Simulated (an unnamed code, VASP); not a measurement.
# One calculation of Zn15O16, two programs

```
Zn O
1.0
     6.55884    0.00000    0.00000
    -3.27942    5.68012    0.00000
     0.00000    0.00000   10.58634
Zn O
15 16
Direct
  0.32802 0.16978 0.24917
  0.16533 0.33247 0.97780
  0.33514 0.16269 0.75054
  0.66155 0.32481 0.49392
  0.32802 0.65781 0.24912
  0.16294 0.83128 0.00349
  0.33517 0.67210 0.75058
  0.17297 0.83619 0.49392
  0.83996 0.16978 0.24913
  0.66653 0.33486 0.00350
  0.82569 0.16263 0.75057
  0.83201 0.66580 0.25443
  0.66655 0.83125 0.00349
  0.83204 0.66581 0.74483
  0.66151 0.83625 0.49392
  0.34176 0.15597 0.43061
  0.16533 0.33244 0.17423
  0.34019 0.15762 0.94325
  0.16530 0.33248 0.76707
  0.34174 0.68521 0.43057
  0.16060 0.83010 0.19006
  0.34020 0.68218 0.94328
  0.16740 0.83349 0.68279
  0.81254 0.15603 0.43058
  0.66769 0.33719 0.19007
  0.81561 0.15759 0.94327
  0.66434 0.33044 0.68278
  0.83201 0.66577 0.44373
  0.66771 0.83009 0.19005
  0.83201 0.66579 0.93307
  0.66432 0.83348 0.68279
```

Alike in both runs: functional PBE; k mesh 1 × 1 × 1; occupations fermi-dirac, width 0.01 eV; no spin polarisation.

The unnamed code relaxed the structure, and its values are those at the end. VASP's run is a single point on that final structure, the one shown.

|  | VASP | unnamed code |
| --- | --- | --- |
| version | VASP 6.6.1 | unnamed code |
| potentials or method | VASP PAW PBE potentials, release 64 (Zn, O) | plane-wave PAW DFT |
| plane-wave cutoff (eV) | 520 | 420 |
| valence electrons in the cell | 276 | 276 |

```tsv
	VASP	unnamed code	unnamed code less VASP
rms of the force components (eV/Å)	0.015	0.001	-0.0147
```

The k mesh is coarse, so the values compare programs but aren't converged.

Run times:

- unnamed code: 46 s of wall time on 1 NVIDIA H100 GPU, with 2 threads of an AMD EPYC 7R13 (Zen 3).

Each time is that of a single run on a host shared with other jobs, which can slow it. The unnamed code's time covers its whole relaxation, of 8 steps. The unnamed code was a development build. These times show the scale of the cost.
